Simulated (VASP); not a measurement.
A run of VASP 6.6.1 is set up as follows.

File INCAR:

```
SYSTEM = AlAs5
PREC = Accurate
ENCUT = 500
EDIFF = 1E-6
ISMEAR = 0
SIGMA = 0.2
LREAL = .False.
LASPH = .True.
NELM = 120
ALGO = Normal
ISIF = 2
LWAVE = .False.
LCHARG = .True.
GGA = PE
LELF = .True.
LVHAR = .True.
NBANDS = 23
GGA_COMPAT = .False.
```

KPOINTS

```
Automatic mesh
0
Gamma
  4 4 4
  0 0 0
```

File POSCAR:

```
AlAs5
1.0
   -2.9545059290      2.8100877654      3.9774245954
    2.9545059290     -2.8100877654      3.9774245954
    2.9545059290      2.8100877654     -3.9774245954
Al As
1 5
Direct
    0.5000000000      0.5000000000      0.0000000000
    0.7767122397      1.0044289788      0.2277167390
    0.2232877603      0.4510044993      0.2277167390
    0.7767122397      0.5489955007      0.7722832610
    0.2232877603     -0.0044289788      0.7722832610
    0.5000000000      0.0000000000      0.5000000000
```

Potentials or basis: VASP PAW PBE potentials, release 64 (Al, As).

Run with:

```console
$ cat potpaw_PBE.64/Al/POTCAR potpaw_PBE.64/As/POTCAR > POTCAR
$ mpirun -np 1 vasp_std > vasp.out
```

Estimate the largest force.

0.059 eV/Å.

Predict the band gap on the k mesh.

zero (bands 14 and 15 overlap by 1.30 eV).

Estimate the pressure.

0.1 GPa.

Stress tensor (GPa, compression positive):
```
-0.34  0.00  0.00
 0.00 -0.17  0.00
 0.00  0.00  0.67
```

Time and hardware: the PBE single point behind this (6 atoms in its input) took 42 s on one MPI rank of Intel Xeon 8481C. The host was shared with other jobs.
